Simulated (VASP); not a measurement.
**Na3AlO3: relaxation of cell and atoms with PBE**

The system is Na3AlO3.

```
Na Al O
1.0
     2.96107    1.70958    3.33538
    -2.96107    1.70958    3.33538
     0.00000   -3.41915    3.33538
Na Al O
3 1 3
Direct
  0.50000 0.50000 0.00000
  0.00000 0.50000 0.50000
  0.50000 0.00000 0.50000
  0.50000 0.50000 0.50000
  0.00000 0.00000 0.00000
  0.65040 0.65040 0.65040
  0.34960 0.34960 0.34960
```

The cell was generated, and may not be a known phase.

```
Program                : VASP 6.6.1
Task                   : relaxation of cell and atoms
Functional             : PBE
Potentials or basis    : VASP PAW PBE potentials, release 64 (Na_pv, Al, O)
Cutoff                 : 600 eV
k mesh                 : 3 × 3 × 3
Occupations            : gaussian, width 0.15 eV
Spin                   : no spin polarisation
Dipole correction      : no
Further INCAR settings : ALGO = Normal; EDIFF = 1e-07; IBRION = 2; EDIFFG = -0.08; NSW = 36; ISIF = 3
```

The relaxed volume is 26.93 Å³/atom, the relaxed cell is a = 6.089 Å, b = 6.089 Å, c = 6.089 Å, α = 68.57°, β = 68.57°, γ = 68.57° and the space group after relaxing (to 0.1 Å) is R-3m (No. 166). The energy gained by relaxing is 1395.5 meV/atom, the ionic steps are 17 and the pressure after relaxing is 0.1 GPa. The largest force after relaxing is 0.024 eV/Å and the band gap on the k mesh is 0.04 eV (least direct gap 0.18 eV).

Forces on the atoms (eV/Å):
```
Na   0.000  0.000  0.000
Na   0.000  0.000  0.000
Na   0.000  0.000  0.000
Al   0.000  0.000  0.000
O    0.000  0.000  0.000
O    0.000  0.000 -0.024
O    0.000  0.000  0.024
```

Stress tensor (GPa, compression positive):
```
0.13 0.00 0.00
0.00 0.13 0.00
0.00 0.00 0.04
```

Step by step:
```
step  energy change (eV)  largest force (eV/Å)  pressure (GPa)  volume (Å³)
   1              0.0000                3.5762           58.49       101.31
   2             -6.9644                3.9331           -4.80       200.14
   3             -7.7069                3.8935            3.13       159.77
   4             -7.7256                3.9815            1.04       167.38
   5             -9.0617                0.7004           -0.12       181.91
   6             -9.0618                0.7703           -0.15       181.75
   7             -9.1621                0.3081            0.50       181.57
   8             -9.3034                1.5850            2.73       180.72
   9             -9.3266                1.5311            2.67       180.98
  10             -9.3920                1.3783            2.52       181.73
  11             -9.5058                1.1089            2.20       183.13
  12             -9.6690                0.6925            1.55       185.55
  13             -9.7567                0.3420           -0.05       188.94
  14             -9.7637                0.4129            0.35       188.42
  15             -9.7634                0.3987            0.27       188.53
  16             -9.7672                0.1908            0.19       188.51
  17             -9.7685                0.0238            0.10       188.49
```

Final structure:
```
Na Al O
1.0
     3.43001    1.98032    4.62506
    -3.43001    1.98032    4.62506
     0.00000   -3.96063    4.62506
Na Al O
3 1 3
Direct
  0.50000 0.50000 0.00000
  0.00000 0.50000 0.50000
  0.50000 0.00000 0.50000
  0.50000 0.50000 0.50000
  0.00000 0.00000 0.00000
  0.61811 0.61811 0.61811
  0.38189 0.38189 0.38189
```

Levels at points of the mesh, in eV from the valence-band top:
| k point | band 19 | band 20 | band 21 | band 22 | band 23 | band 24 |
| --- | --- | --- | --- | --- | --- | --- |
| (0.00, 0.00, 0.00) | -0.64 | -0.14 | -0.14 | 0.04 | 2.83 | 2.83 |

It took 8.6 min on 1 thread of Intel Xeon 8481C, on a shared host, peak memory 0.24 GiB.

Caveat: the k points lie up to 0.38 Å⁻¹ apart in the final cell; the volume moved by over 15 % at a fixed basis, so the end points are rough; the smearing spreads over this small gap; semilocal functionals underestimate gaps, and a narrow one can read as zero. A k mesh can miss the band edges.
